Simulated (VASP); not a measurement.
# Mg15Si4Ge4 (a cell with a defect) in VASP: further runs, part 2 of 2

VASP 6.6.1. The steps go on from the part before.

### 4 Single point, PBE

Contents of INCAR:

```
SYSTEM = Mg15Si4Ge4
  ALGO = Normal
  EDIFF = 1E-6
  ENCUT = 520
  GGA = PE
  GGA_COMPAT = .False.
  ISIF = 2
  ISMEAR = -1
  LASPH = .True.
  LCHARG = .True.
  LELF = .True.
  LREAL = .False.
  LVHAR = .True.
  LWAVE = .False.
  NBANDS = 68
  NELECT = 104.0
  NELM = 120
  PREC = Accurate
  SIGMA = 0.05
```

Contents of KPOINTS:

```
k-points
0
Gamma
  2 2 2
  0 0 0
```

Contents of POSCAR:

```
Mg15Si4Ge4
1.0
   -4.4888990000     -2.5916670000      7.3261030000
    4.4888990000     -2.5916670000      7.3261030000
    0.0000000000      5.1833340000      7.3261030000
Mg Si Ge
15 4 4
Direct
    0.4523354117      0.2947689350      0.3619573195
    0.8946258893      0.8298215798      0.8098057348
    0.1223611838      0.1294676034      0.0803259750
    0.6736359053      0.5838588798      0.5656027061
    0.9331102555      0.8045263867      0.3172621219
    0.6011212421      0.6715616775      0.0898013371
    0.1385922337      0.0845700782      0.5686228978
    0.9835190144      0.3568174558      0.7835894424
    0.3801265708      0.9051773684      0.3027163220
    0.6527363961      0.0724159211      0.6374957374
    0.2839551816      0.5454446917     -0.0191328050
    0.4016702920      0.8814984191      0.8331406010
    0.9431292502      0.4062938257      0.2717662522
    0.2028645408      0.5919577238      0.5433789592
    0.6775384036      0.0774135178      0.0712444889
    0.0279215944     -0.0549717833     -0.0504125495
    0.5917855787      0.4690160533     -0.0360685645
    0.5425914320     -0.0870952684      0.4691564109
    0.1214275572      0.4297882488      0.4041352176
    0.5453155120      0.4930532535      0.4530107578
   -0.0150036068     -0.0037090778      0.4652802526
    0.0458344867      0.4969250547     -0.0671861022
    0.4910502284      0.0363953119     -0.0421807275
```

Potentials or basis: VASP PAW PBE potentials, release 64 (Mg, Si, Ge_d).

Launch:

```
$ cat potpaw_PBE.64/Mg/POTCAR potpaw_PBE.64/Si/POTCAR potpaw_PBE.64/Ge_d/POTCAR > POTCAR
$ mpirun -np 1 vasp_std > vasp.out
```

OUTCAR:

```text
SYSTEM = Mg15Si4Ge4
   EDIFF = 1E-6
   ENCUT = 520
   GGA = PE
   ISIF = 2
   ISMEAR = -1
   LASPH = .True.
   LREAL = .False.
   NELECT = 104.0
   NELM = 120
   PREC = Accurate

 ion  position               nearest neighbor table
   1  0.452  0.295  0.362-  19 2.48  18 2.83  20 2.85  17 2.95  10 3.04  14 3.08  15 3.25   7 3.39
                             6 3.49  11 3.62
   2  0.895  0.830  0.810-  22 2.48  21 2.56  10 2.67  16 2.85   6 2.97  23 3.04   7 3.17  14 3.24
                            15 3.25
   3  0.122  0.129  0.080-  23 2.72  22 2.72  21 2.82   8 2.86  16 3.03  13 3.04   9 3.05  12 3.16
                             5 3.32
   4  0.674  0.584  0.566-  18 2.42  20 2.44  17 2.97  13 3.05   5 3.05  19 3.29   8 3.39   9 3.56
                            12 3.59  11 3.62
   5  0.933  0.805  0.317-  16 2.70  19 2.79  18 2.87  21 2.94   4 3.05  14 3.17  15 3.19   3 3.32
[... 30 lines left out ...]
  22  0.046  0.497  0.933-   2 2.48  13 2.50   8 2.61  11 2.64   3 2.72  14 2.87   6 3.27
  23  0.491  0.036  0.958-  10 2.42   9 2.53  15 2.58   6 2.68   3 2.72  12 2.72   2 3.04

  LATTYP: Found a trigonal (rhomboedric) cell.
 ALAT       =     8.9743377047
 COS(alpha) =     0.4996143490

  Lattice vectors:

 A1 = (  -4.4888990000,  -2.5916670000,   7.3261030000)
 A2 = (   4.4888990000,  -2.5916670000,   7.3261030000)
 A3 = (   0.0000000000,   5.1833340000,   7.3261030000)

Analysis of symmetry for initial positions (statically):
=====================================================================
 Subroutine PRICEL returns:
 Original cell was already a primitive cell.

 Routine SETGRP: Setting up the symmetry group for a
 trigonal (rhombohedral) supercell.

 Subroutine GETGRP returns: Found  1 space group operations
 (whereof  1 operations were pure point group operations)
 out of a pool of 12 trial point group operations.

The static configuration has the point symmetry C_1 .

Analysis of symmetry for dynamics (positions and initial velocities):
[... 161 lines left out ...]
   GGA     = PE    functional components
   LHFCALC =     F    Hartree Fock is set to
   AEXX    =    0.0000 exact exchange contribution
   IVDW    =     0    specifies the selected vdW correction
   LEPSILON=     F    determine dielectric tensor
   LRPA    =     F    only Hartree local field effects (RPA)
 non-spin polarized calculation
  energy-cutoff  :      520.00
  volume of cell :      511.38
 maximum number of plane-waves:     13803
 NGX is ok and might be reduce to    70
   NGX = 33   NGY = 33   NGZ = 33

 number of electron     104.0000001 magnetization

 Free energy of the ion-electron system (eV)
  ---------------------------------------------------
  ext. energy  EPLUGINS =         0.00000000
  ---------------------------------------------------
  free energy    TOTEN  =       -53.77483425 eV

  energy without entropy =      -53.73832679  energy(sigma->0) =      -53.75658052

 E-fermi :   3.5502     XC(G=0):  -8.9165

 val. band max:        3.5420879164   @ k =   0.0000   0.0000   0.0000
 cond. band min:       3.6499973759   @ k =   0.0000   0.0000   0.0000
 fundamental gap:      0.1079094594
 Fermi energy:         3.5502182979

 k-point     1 :       0.0000    0.0000    0.0000
  band No.  band energies     occupation
      1     -20.5605      2.00000
      2     -20.5476      2.00000
      3     -20.5402      2.00000
      4     -20.5290      2.00000
      5     -20.5224      2.00000
      6     -20.5179      2.00000
[... 525 lines left out ...]
     63       6.2629      0.00000
     64       6.4089      0.00000
 [bands above 64 left out]

------------------------ aborting loop because EDIFF is reached ----------------------------------------

  FORCE on cell =-STRESS in cart. coord.  units (eV):
  Direction    XX          YY          ZZ          XY          YZ          ZX
  --------------------------------------------------------------------------------------
  -------------------------------------------------------------------------------------
  Total       19.2791266     20.3294424     23.6078353      0.3931044      0.8139622     -4.2417686
  in kB       60.4024611     63.6931525     73.9645204      1.2316155      2.5501840    -13.2896716
  external PRESSURE =      66.0200447 kB  Pullay stress =       0.0000000 kB

 VOLUME and BASIS-vectors are now :
 -----------------------------------------------------------------------------
  energy-cutoff  :      520.00
  volume of cell :      511.38
      direct lattice vectors                 reciprocal lattice vectors
    -4.488899000 -2.591667000  7.326103000    -0.111385888 -0.064308673  0.045499406
     4.488899000 -2.591667000  7.326103000     0.111385888 -0.064308673  0.045499406
     0.000000000  5.183334000  7.326103000     0.000000000  0.128617347  0.045499406

 POSITION                                       TOTAL-FORCE (eV/Angst)
 -----------------------------------------------------------------------------------
     -0.70730     -0.06010      8.12510        -0.737471     -0.929875      0.221258
     -0.29090     -0.27170     18.56620        -0.231697      0.425011      1.236720
      0.03190     -0.23630      2.43340        -0.077578      0.272920     -0.368675
     -0.40300     -0.32730     13.35620        -1.003714      1.421633      0.914559
     -0.57720     -2.85890     15.05440         0.157233     -0.147670      0.097563
      0.31620     -2.83290      9.98170        -1.366797      0.377184     -0.233134
[... 15 lines left out ...]
      2.02490      3.42843     10.81020        -0.556946     -0.380107     -0.596213
     -2.04090      3.59773     10.88120         0.275149      0.394059     -0.169533
 -----------------------------------------------------------------------------------
    total drift:                               -0.000330      0.000749     -0.001097

  FREE ENERGIE OF THE ION-ELECTRON SYSTEM (eV)
  ---------------------------------------------------
  free  energy   TOTEN  =       -53.7748342493 eV

  energy  without entropy=      -53.7383267880  energy(sigma->0) =      -53.75658052
```

OSZICAR:

```text
N       E                     dE             d eps       ncg     rms          rms(c)
DAV:   1     0.813692342574E+03    0.81369E+03   -0.41899E+04  1384   0.200E+03
DAV:   2     0.943747722249E+02   -0.71932E+03   -0.68657E+03  1088   0.558E+02
DAV:   3    -0.478464398111E+02   -0.14222E+03   -0.13645E+03  1232   0.165E+02
DAV:   4    -0.586013408259E+02   -0.10755E+02   -0.10592E+02  1304   0.506E+01
DAV:   5    -0.589348690889E+02   -0.33353E+00   -0.33289E+00  1328   0.903E+00    0.102E+01
DAV:   6    -0.543163943234E+02    0.46185E+01   -0.92371E+00  1248   0.725E+00    0.513E+00
DAV:   7    -0.538004798184E+02    0.51591E+00   -0.28667E+00  1336   0.469E+00    0.230E+00
DAV:   8    -0.537793200082E+02    0.21160E-01   -0.30611E-01  1320   0.260E+00    0.585E-01
DAV:   9    -0.537747111162E+02    0.46089E-02   -0.63403E-02  1272   0.105E+00    0.292E-01
DAV:  10    -0.537746195869E+02    0.91529E-04   -0.81536E-03  1296   0.324E-01    0.180E-01
DAV:  11    -0.537747719771E+02   -0.15239E-03   -0.13501E-03  1272   0.133E-01    0.932E-02
DAV:  12    -0.537748279072E+02   -0.55930E-04   -0.20692E-04  1328   0.772E-02    0.208E-02
DAV:  13    -0.537748324210E+02   -0.45139E-05   -0.32542E-05  1288   0.341E-02    0.754E-03
DAV:  14    -0.537748342000E+02   -0.17789E-05   -0.48004E-06  1144   0.775E-03    0.275E-03
DAV:  15    -0.537748342493E+02   -0.49347E-07   -0.65186E-07   760   0.354E-03
   1 F= -.53774834E+02 E0= -.53756581E+02  d E =-.365075E-01
```

It took 12 min on 1 thread of Oxide Virtual Turin-like, shared host; peak memory 0.78 GiB.

What came out:

```
Free energy   : -53.7748 eV
Largest force : 2.503 eV/Å
```

Forces in eV/Å, atoms in the order of the input:
```
Mg  -0.737 -0.930  0.221
Mg  -0.232  0.425  1.237
Mg  -0.078  0.273 -0.369
Mg  -1.004  1.422  0.915
Mg   0.157 -0.148  0.098
Mg  -1.367  0.377 -0.233
Mg  -0.162  0.526  1.094
Mg   0.553  0.593 -1.271
Mg  -0.360  1.025 -0.081
Mg   1.550 -1.775 -0.841
Mg   0.816  0.417 -0.483
Mg  -0.065  0.391 -1.096
Mg   0.425  0.948 -0.481
Mg   0.491  0.187  0.250
Mg   0.578 -0.137  0.842
Si  -0.448 -0.652  0.691
Si  -0.841 -0.699  0.407
Si   1.366 -0.874  1.350
Si   1.252  0.428  0.347
Ge  -0.624 -0.312 -1.039
Ge  -0.989 -1.500 -0.793
Ge  -0.557 -0.380 -0.596
Ge   0.275  0.394 -0.170
```

Caveat: the k points lie up to 0.43 Å⁻¹ apart; the cell carries a net charge on a neutralising background, which shifts energy and pressure; the cell is charged against a uniform background, so pressure and absolute levels hang on convention.
